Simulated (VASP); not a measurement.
# SiC (P6_3mc) in VASP: further runs, part 2 of 3

VASP 6.6.1. Earlier steps stand in the parts before.

### 3 Vibrations by perturbation theory, PBEsol

This run uses another cell than the first one, of 10.34 Å³/atom.

INCAR

```
PREC = Accurate
ENCUT = 520
EDIFF = 1E-8
ISMEAR = 0
SIGMA = 0.01
LREAL = False
LASPH = True
NELM = 100
ALGO = Normal
ISIF = 2
LWAVE = False
LCHARG = False
GGA = PS
NBANDS = 16
IBRION = 8
NSW = 1
```

KPOINTS

```
Automatic mesh
0
Gamma
  8 8 4
```

POSCAR

```
SiC
1.0
    3.0757714490      0.0000000000      0.0000000000
   -1.5378857245      2.6636962111      0.0000000000
    0.0000000000      0.0000000000      5.0475310059
Si C
2 2
Direct
    0.3333333333      0.6666666667      0.0045932620
    0.6666666667      0.3333333333      0.5045932620
    0.3333333333      0.6666666667      0.3804067380
    0.6666666667      0.3333333333      0.8804067380
```

Potentials or basis: VASP PAW PBE potentials, release 64 (Si, C).

Launch:

```bash
cat potpaw_PBE.64/Si/POTCAR potpaw_PBE.64/C/POTCAR > POTCAR
mpirun -np 1 vasp_std > vasp.out
```

OUTCAR:

```text
PREC = Accurate
   ENCUT = 520
   EDIFF = 1E-8
   ISMEAR = 0
   LREAL = False
   LASPH = True
   NELM = 100
   ISIF = 2
   GGA = PS
   IBRION = 8
   NSW = 1

 ion  position               nearest neighbor table
   1  0.333  0.667  0.005-   4 1.88   4 1.88   4 1.88   3 1.90   2 3.09   2 3.09   2 3.09   2 3.09
                             2 3.09   2 3.09
   2  0.667  0.333  0.505-   3 1.88   3 1.88   3 1.88   4 1.90   1 3.09   1 3.09   1 3.09   1 3.09
                             1 3.09   1 3.09
   3  0.333  0.667  0.380-   2 1.88   2 1.88   2 1.88   1 1.90
   4  0.667  0.333  0.880-   1 1.88   1 1.88   1 1.88   2 1.90

  LATTYP: Found a hexagonal cell.
 ALAT       =     3.0757714490
 C/A-ratio  =     1.6410617920

  Lattice vectors:

 A1 = (   3.0757714490,   0.0000000000,   0.0000000000)
 A2 = (  -1.5378857245,   2.6636962111,   0.0000000000)
 A3 = (   0.0000000000,   0.0000000000,   5.0475310059)

Analysis of symmetry for initial positions (statically):
=====================================================================
 Subroutine PRICEL returns:
 Original cell was already a primitive cell.

 Routine SETGRP: Setting up the symmetry group for a
 hexagonal supercell.

 Subroutine GETGRP returns: Found 12 space group operations
 (whereof  6 operations were pure point group operations)
 out of a pool of 24 trial point group operations.

The static configuration has the point symmetry C_3v.
 The point group associated with its full space group is C_6v.

Analysis of symmetry for dynamics (positions and initial velocities):
=====================================================================
 Subroutine PRICEL returns:
 Original cell was already a primitive cell.

 Routine SETGRP: Setting up the symmetry group for a
 hexagonal supercell.

 Subroutine GETGRP returns: Found 12 space group operations
 (whereof  6 operations were pure point group operations)
 out of a pool of 24 trial point group operations.

The dynamic configuration has the point symmetry C_3v.
 The point group associated with its full space group is C_6v.

 Subroutine INISYM returns: Found 12 space group operations
 (whereof  6 operations are pure point group operations),
 and found     1 'primitive' translations

----------------------------------------------------------------------------------------

                                     Primitive cell

  volume of cell :      41.3540
[... 617 lines left out ...]
  external PRESSURE =       3.8923859 kB  Pullay stress =       0.0000000 kB

 VOLUME and BASIS-vectors are now :
 -----------------------------------------------------------------------------
  energy-cutoff  :      520.00
  volume of cell :       41.35
      direct lattice vectors                 reciprocal lattice vectors
     3.075771449  0.000000000  0.000000000     0.325121686  0.187709093  0.000000000
    -1.537885724  2.663696211  0.000000000     0.000000000  0.375418186  0.000000000
     0.000000000  0.000000000  5.047531006     0.000000000  0.000000000  0.198116663

 POSITION                                       TOTAL-FORCE (eV/Angst)
 -----------------------------------------------------------------------------------
     -0.00000      1.77580      0.02318         0.000000     -0.000000     -0.001551
      1.53789      0.88790      2.54695         0.000000      0.000000     -0.001551
     -0.00000      1.77580      1.92011        -0.000000      0.000000      0.001551
      1.53789      0.88790      4.44388         0.000000      0.000000      0.001551
 -----------------------------------------------------------------------------------
    total drift:                               -0.000000     -0.000000     -0.000080

  FREE ENERGIE OF THE ION-ELECTRON SYSTEM (eV)
  ---------------------------------------------------
  free  energy   TOTEN  =       -31.8214623721 eV

  energy  without entropy=      -31.8214623721  energy(sigma->0) =      -31.82146237

[... ionic steps 2 to 9 ...]

--------------------------------------- Ionic step       10  -------------------------------------------

------------------------ aborting loop because EDIFF is reached ----------------------------------------

[... ionic steps 11 to 11 ...]

--------------------------------------- Ionic step       12  -------------------------------------------

 Free energy of the ion-electron system (eV)
  ---------------------------------------------------
  ---------------------------------------------------
  free energy    TOTEN  =        -0.13507516 eV

  energy without entropy =       -0.13507516

------------------------ aborting loop because EDIFF is reached ----------------------------------------

 INTERNAL STRAIN TENSOR  FOR ION    3  DIRECTION 3   (eV/Angst):
 -----------------------------------------------------------------------------
     5.26054  0.00000 -0.00000
    -0.00000  5.26054  0.00000
    -0.00000 -0.00000 -9.99440

 INTERNAL STRAIN TENSOR FOR ION    4 for displacements in x,y,z  (eV/Angst):
          X           Y           Z          XY          YZ          ZX
  --------------------------------------------------------------------------------
  x     0.00000     0.00000     0.00000     9.72919    -0.00000     5.92450
  y     9.72919    -9.72919     0.00000     0.00000     6.09616     0.00000
  z     5.26054     5.26054    -9.99440    -0.00000     0.00000     0.00000

 SECOND DERIVATIVES (NOT SYMMETRIZED)
 ------------------------------------
               1X          1Y          1Z          2X          2Y          2Z          3X          3Y          3Z          4X          4Y          4Z
  1X   -20.030192    0.000000   -0.000000    0.634060   -0.000000    0.000000    2.062272    0.000000   -0.000000   17.333860    0.000000   -0.000000
  1Y    -0.000000  -20.030192    0.000000    0.000000    0.634060    0.000000    0.000000    2.062272    0.000000    0.000000   17.333860    0.000000
  1Z     0.000000    0.000000  -27.007128    0.000000    0.000000    9.037371    0.000000   -0.000000    9.012093   -0.000000    0.000000    8.957664
  2X     0.634060   -0.000000    0.000000  -20.030192    0.000000    0.000000   17.333860    0.000000    0.000000    2.062272    0.000000    0.000000
  2Y     0.000000    0.634060   -0.000000   -0.000000  -20.030192    0.000000   -0.000000   17.333860    0.000000   -0.000000    2.062272    0.000000
  2Z     0.000000    0.000000    9.037371    0.000000    0.000000  -27.007128    0.000000    0.000000    8.957664    0.000000    0.000000    9.012093
  3X     2.062721    0.000000    0.000000   17.333786   -0.000000    0.000000  -19.411767    0.000000    0.000000    0.015260    0.000000   -0.000000
  3Y    -0.000000    2.062721    0.000000    0.000000   17.333786    0.000000    0.000000  -19.411767    0.000000    0.000000    0.015260    0.000000
  3Z     0.000000   -0.000000    8.947952    0.000000    0.000000    9.022082    0.000000    0.000000  -24.130730   -0.000000    0.000000    6.160696
  4X    17.333786    0.000000    0.000000    2.062721    0.000000    0.000000    0.015260    0.000000    0.000000  -19.411767   -0.000000    0.000000
  4Y     0.000000   17.333786    0.000000   -0.000000    2.062721    0.000000    0.000000    0.015260   -0.000000    0.000000  -19.411767    0.000000
  4Z     0.000000   -0.000000    9.022082    0.000000    0.000000    8.947952    0.000000    0.000000    6.160696    0.000000    0.000000  -24.130730

 Eigenvectors and eigenvalues of the dynamical matrix
 ----------------------------------------------------

   1 f  =   24.826816 THz   155.991483 2PiTHz  828.133430 cm-1   102.675413 meV
             X         Y         Z           dx          dy          dz
     -0.000000  1.775797  0.023185     0.000000    0.000000   -0.000306
      1.537886  0.887899  2.546950     0.000000    0.000000    0.000306
     -0.000000  1.775797  1.920115    -0.000000   -0.000000   -0.707107
      1.537886  0.887899  4.443880    -0.000000   -0.000000    0.707107
[... 71 lines left out ...]
  12 f/i=    0.000105 THz     0.000660 2PiTHz    0.003502 cm-1     0.000434 meV
             X         Y         Z           dx          dy          dz
     -0.000000  1.775797  0.023185    -0.411523    0.425292   -0.000001
      1.537886  0.887899  2.546950    -0.411523    0.425292   -0.000001
     -0.000000  1.775797  1.920115    -0.269118    0.278122   -0.000001
      1.537886  0.887899  4.443880    -0.269118    0.278122   -0.000001

--------------------------------------------------------------------------------------------------------

 ELASTIC MODULI CONTR FROM IONIC RELAXATION (kBar)
 Direction    XX          YY          ZZ          XY          YZ          ZX
 --------------------------------------------------------------------------------
 XX        -497.1589    258.2389    227.0154     -0.0000      0.0000     -0.0000
 YY         258.2389   -497.1589    227.0154      0.0000     -0.0000      0.0000
 ZZ         227.0154    227.0154   -431.4079      0.0000      0.0000     -0.0000
 XY          -0.0000      0.0000      0.0000   -377.6989      0.0000      0.0000
 YZ          -0.0000      0.0000      0.0000      0.0000   -130.4514      0.0000
 ZX          -0.0000      0.0000     -0.0000      0.0000      0.0000   -139.4638
 --------------------------------------------------------------------------------
```

OSZICAR:

```text
N       E                     dE             d eps       ncg     rms          rms(c)
DAV:   1     0.218874854623E+02    0.21887E+02   -0.70955E+03   960   0.895E+02
DAV:   2    -0.330050644294E+02   -0.54893E+02   -0.50448E+02  1384   0.155E+02
DAV:   3    -0.354167045493E+02   -0.24116E+01   -0.24040E+01  1304   0.295E+01
[... 70 lines left out ...]
RMM:   8    -0.135075571866E+00   -0.10239E-05   -0.22848E-07  2044   0.370E-04    0.158E-04
RMM:   9    -0.135075075972E+00    0.49589E-06    0.59324E-08  1974   0.133E-04    0.176E-05
RMM:  10    -0.135075138763E+00   -0.62791E-07   -0.54041E-08  2069   0.209E-05    0.761E-06
RMM:  11    -0.135075165869E+00   -0.27106E-07   -0.17669E-08  2003   0.974E-06    0.178E-06
RMM:  12    -0.135075159175E+00    0.66936E-08   -0.61928E-09  1883   0.297E-06    0.555E-07
 Linear response finished
```

Wall time 2.9 min (1 thread of Intel Xeon Platinum 8375C at 2.90GHz (Ice Lake), shared host); peak memory 0.33 GiB.

What came out:

```
Highest phonon frequency at Γ, LO-TO splitting left out : 828 cm⁻¹
```

Phonon frequencies in cm⁻¹ (negative: imaginary):
```
              q point                                frequencies
(0.000, 0.000, 0.000)  0 0 0 253 253 591 759 759 762 792 792 828
```

Caveat: the PAW data sets were made with another functional, which shifts forces and pressure a little.

### 4 Vibrations by perturbation theory, PBEsol

This run uses another cell than the first one, of 10.34 Å³/atom.

INCAR

```
PREC = Accurate ; ENCUT = 520
EDIFF = 1E-8 ; ISMEAR = 0
SIGMA = 0.01 ; LREAL = False
LASPH = True ; NELM = 60
ALGO = Normal ; ISIF = 2
LWAVE = False ; LCHARG = False
GGA = PS ; IBRION = 8
NSW = 1 ; LEPSILON = True
```

KPOINTS

```
regular mesh
0
Gamma
  8 8 4
```

POSCAR is that of step 3.

Potentials or basis: VASP PAW PBE potentials, release 64 (Si, C).

Launch:

```bash
cat potpaw_PBE.64/Si/POTCAR potpaw_PBE.64/C/POTCAR > POTCAR
mpirun -np 1 vasp_std > vasp.out
```

OUTCAR:

```text
PREC = Accurate
   ENCUT = 520
   EDIFF = 1E-8
   ISMEAR = 0
   LREAL = False
   LASPH = True
   NELM = 60
   ISIF = 2
   GGA = PS
   IBRION = 8
   NSW = 1
   LEPSILON = True

 ion  position               nearest neighbor table
   1  0.333  0.667  0.005-   4 1.88   4 1.88   4 1.88   3 1.90   2 3.09   2 3.09   2 3.09   2 3.09
                             2 3.09   2 3.09
   2  0.667  0.333  0.505-   3 1.88   3 1.88   3 1.88   4 1.90   1 3.09   1 3.09   1 3.09   1 3.09
                             1 3.09   1 3.09
   3  0.333  0.667  0.380-   2 1.88   2 1.88   2 1.88   1 1.90
[... 795 lines left out ...]
      1.537886  0.887899  2.546950     0.000000   -0.000001    0.591799
     -0.000000  1.775797  1.920115     0.000000   -0.000001    0.387007
      1.537886  0.887899  4.443880     0.000000   -0.000001    0.387007

--------------------------------------------------------------------------------------------------------

 MACROSCOPIC STATIC DIELECTRIC TENSOR IONIC CONTRIBUTION
 ------------------------------------------------------
           3.216937     0.000000     0.000000
           0.000000     3.216937    -0.000000
           0.000000    -0.000000     3.991967
 ------------------------------------------------------

 ELASTIC MODULI CONTR FROM IONIC RELAXATION (kBar)
 Direction    XX          YY          ZZ          XY          YZ          ZX
 --------------------------------------------------------------------------------
 XX        -497.1644    258.2374    227.0221     -0.0000      0.0000     -0.0000
 YY         258.2374   -497.1644    227.0221      0.0000     -0.0000      0.0000
 ZZ         227.0221    227.0221   -431.4208     -0.0000     -0.0000      0.0000
 XY          -0.0000      0.0000     -0.0000   -377.7009      0.0000     -0.0000
 YZ           0.0000     -0.0000     -0.0000      0.0000   -130.4650     -0.0000
 ZX          -0.0000      0.0000      0.0000     -0.0000     -0.0000   -139.4776
 --------------------------------------------------------------------------------

 PIEZOELECTRIC TENSOR IONIC CONTR  for field in x, y, z        (C/m^2)
          XX          YY          ZZ          XY          YZ          ZX
  --------------------------------------------------------------------------------
  x    -0.00000     0.00000     0.00000    -0.00000    -0.00000    -0.63030
  y     0.00000    -0.00000    -0.00000     0.00000    -0.60959    -0.00000
  z    -0.64981    -0.64981     1.23486     0.00000     0.00000    -0.00000
```

OSZICAR:

```text
N       E                     dE             d eps       ncg     rms          rms(c)
DAV:   1     0.352296152097E+02    0.35230E+02   -0.73427E+03   720   0.119E+03
DAV:   2    -0.321654892933E+02   -0.67395E+02   -0.61424E+02  1064   0.186E+02
DAV:   3    -0.353896468474E+02   -0.32242E+01   -0.31977E+01   944   0.405E+01
[... 190 lines left out ...]
RMM:   8    -0.135074280380E+00   -0.76705E-05   -0.33068E-07  1514   0.176E-03    0.220E-04
RMM:   9    -0.135075703263E+00   -0.14229E-05    0.51153E-07  1559   0.648E-04    0.116E-04
RMM:  10    -0.135075047067E+00    0.65620E-06   -0.22617E-07  1483   0.309E-04    0.252E-05
RMM:  11    -0.135075084589E+00   -0.37522E-07   -0.80053E-07  1609   0.119E-04    0.584E-06
RMM:  12    -0.135075039399E+00    0.45190E-07    0.14326E-08  1570   0.677E-05    0.225E-06
RMM:  13    -0.135075047200E+00   -0.78006E-08   -0.55389E-09  1565   0.561E-05    0.174E-06
 Linear response finished
```

It took 4.2 min on 1 thread of Intel Xeon Platinum 8375C at 2.90GHz (Ice Lake), shared host; peak memory 0.31 GiB.

Results:

| Quantity | Value |
| --- | --- |
| Electronic dielectric tensor (diagonal) | 7.14, 7.14, 7.33 |
| Born charges (mean of the diagonal) | Si +2.73; C -2.73 e |
| Highest phonon frequency at Γ, LO-TO splitting left out | 828 cm⁻¹ |

Phonon frequencies in cm⁻¹ (negative: imaginary):
| q point | frequencies |
| --- | --- |
| (0.000, 0.000, 0.000) | 0 0 0 253 253 591 759 759 762 792 792 828 |

Electronic dielectric tensor:
```
7.14 0.00 0.00
0.00 7.14 0.00
0.00 0.00 7.33
```

Born effective charge tensors (e):
atom 1, Si
```
2.67 0.00 0.00
0.00 2.67 0.00
0.00 0.00 2.86
```
atom 2, Si
```
2.67 0.00 0.00
0.00 2.67 0.00
0.00 0.00 2.86
```
atom 3, C
```
-2.67  0.00  0.00
 0.00 -2.67  0.00
 0.00  0.00 -2.86
```
atom 4, C
```
-2.67  0.00  0.00
 0.00 -2.67  0.00
 0.00  0.00 -2.86
```

Caveat: the PAW data sets were made with another functional, which shifts forces and pressure a little.

(Continued in part 3 of 3.)
